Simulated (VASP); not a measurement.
**HfTeS: single point with r2SCAN**

HfTeS, a slab with vacuum:

```xyz
3
Lattice="3.8041 0.0000 0.0000 -1.9021 3.2945 0.0000 0.0000 0.0000 30.8911" Properties=species:S:1:pos:R:3 pbc="T T T"
Hf    0.0000    0.0000    9.1961
S     0.0000    2.1963   10.4814
Te    1.9021    1.0982    7.3225
```

This cell differs from its parent crystal: strain -0.5%.

```
Program                : VASP 6.6.1
Task                   : single point
Functional             : r2SCAN
Potentials or basis    : VASP PAW PBE potentials, release 64 (Hf_pv, S, Te)
Cutoff                 : 520 eV
k mesh                 : 12 × 12 × 1
Occupations            : fermi-dirac, width 0.02 eV
Spin                   : no spin polarisation
Dipole correction      : yes
Further INCAR settings : ALGO = Normal; EDIFF = 1e-07; NBANDS = 18
```

- Largest force: 0.065 eV/Å
- Band gap on the k mesh: 0.22 eV, indirect (least direct gap 0.87 eV)

Forces on the atoms (eV/Å):
```
Hf   0.000  0.000  0.020
S    0.000  0.000 -0.065
Te   0.000  0.000  0.045
```

Levels at points of the mesh, in eV from the valence-band top:
```tsv
k point	band 7	band 8	band 9	band 10	band 11	band 12	band 13	band 14	band 15	band 16
(0.00, 0.00, 0.00)	-4.10	-4.10	-2.22	0.00	0.00	0.87	0.87	1.67	3.85	4.52
(0.50, 0.00, 0.00)	-4.45	-3.95	-3.56	-2.41	-1.47	0.22	2.65	2.65	4.05	4.61
```

It took 20 min on 1 thread of Intel(R) Xeon(R) Platinum 8259CL CPU @ 2.50GHz (Skylake/Cascade Lake), with other jobs on the host, peak memory 0.59 GiB.

Caveat: the cell differs from its parent crystal (strain -0.5%); the PAW data sets were made with another functional, which shifts forces and pressure a little; spin-orbit coupling is left out, which moves the levels of the heavy elements.
